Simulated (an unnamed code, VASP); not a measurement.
## One calculation of Ge, two programs

Contents of POSCAR:

```
Ge
1.0
    0.0000000000      0.0000000000      2.8445520000
    2.6054380000     -2.6054290000      1.4222760000
    2.6054380000      2.6054290000     -1.4222760000
Ge
2
Direct
    0.0000000000      0.0000000000      0.0000000000
    0.7500000000      0.5000000000      0.5000000000
```

The input INCAR.step1:

```
SYSTEM = Ge
PREC = Accurate
ENCUT = 520
ISMEAR = 0
SIGMA = 0.2674
LREAL = .False.
LASPH = .True.
NELM = 60
NBANDS = 21
GGA = PE
ALGO = Normal
EDIFF = 1E-4
LWAVE = .True.
LCHARG = .False.
```

Contents of INCAR.step2:

```
SYSTEM = Ge
PREC = Accurate
ENCUT = 520
EDIFF = 1E-6
ISMEAR = 0
SIGMA = 0.2674
LREAL = .False.
LASPH = .True.
NELM = 60
ALGO = Normal
ISIF = 2
LWAVE = .False.
LCHARG = .True.
METAGGA = R2SCAN
LMIXTAU = .True.
LELF = .True.
LVHAR = .True.
NBANDS = 21
ISTART = 1
```

Contents of KPOINTS:

```
Automatic mesh
0
Gamma
  13 13 13
  0 0 0
```

Input for the unnamed code:

```yaml
crystal:
  lattice:
    - [0.0, 0.0, 2.844552]
    - [2.605438, -2.605429, 1.422276]
    - [2.605438, 2.605429, -1.422276]
  atoms:
    - { symbol: Ge, position: [0.0, 0.0, 0.0] }
    - { symbol: Ge, position: [0.75, 0.5, 0.5] }
  symmetry: { tolerance: 0.0003 }
kpoints:
  mp_grid: { grid: [13, 13, 13], shift: [0, 0, 0] }
  band_path:
    path:
      - [0.0, 0.0, 0.0]
      - [0.0, 0.0, 0.5]
      - [0.0, 0.5, 0.5]
      - [0.0, 0.0, 0.0]
      - [0.64899709, 0.32449854, -0.32449854]
      - [0.35100291, 0.67550146, 0.32449854]
      - [0.0, 0.5, 0.5]
      - [0.0, 0.0, 0.5]
      - [0.5, 0.25, 0.25]
      - [0.5, 0.5, 0.0]
      - [0.0, 0.0, 0.0]
    npoints: 6
magnetization:
  spin_polarized: false
scf:
  occupations: { method: gaussian, width: 0.2674 }
  lower_state_search: "off"
  max_iter: 200
hamiltonian:
  pseudopotentials: { kind: paw }
  xc: r2scan
basis:
  ecutwfc: 500
  fft_grid_basis: typed
output:
  forces: true
  stress: true
  eigenvalues: true
  bader: true
  populations: true
  elf: true
  write_potential: true
  volumetric_format: npy
  dos:
    e_range: [-12, 8]
    de: 0.05
    projected: { site_lists: { Ge: [Ge] } }
checkpoint:
  read: saved_state
```

Alike in both runs: task single point; functional r2SCAN; k mesh 13 × 13 × 13; occupations gaussian, width 0.2674 eV; no spin polarisation.

```csv
,VASP,unnamed code
version,VASP 6.6.1,unnamed code
potentials or method,"VASP PAW PBE potentials, release 64 (Ge_d)",PAW plane waves
plane-wave cutoff (eV),520,500
valence electrons in the cell,28,28
```

VASP gave:

- pressure (GPa): -2.6
- traceless stress, the component that is largest in VASP (GPa): 0.93

Task: What did the unnamed code give for the same quantities?

Result: Pressure (GPa): -2.4; traceless stress, the component that is largest in VASP (GPa): 0.95.

VASP's potentials were made for PBE, not for r2SCAN. The unnamed code's warnings: structure snapped to symmetry.
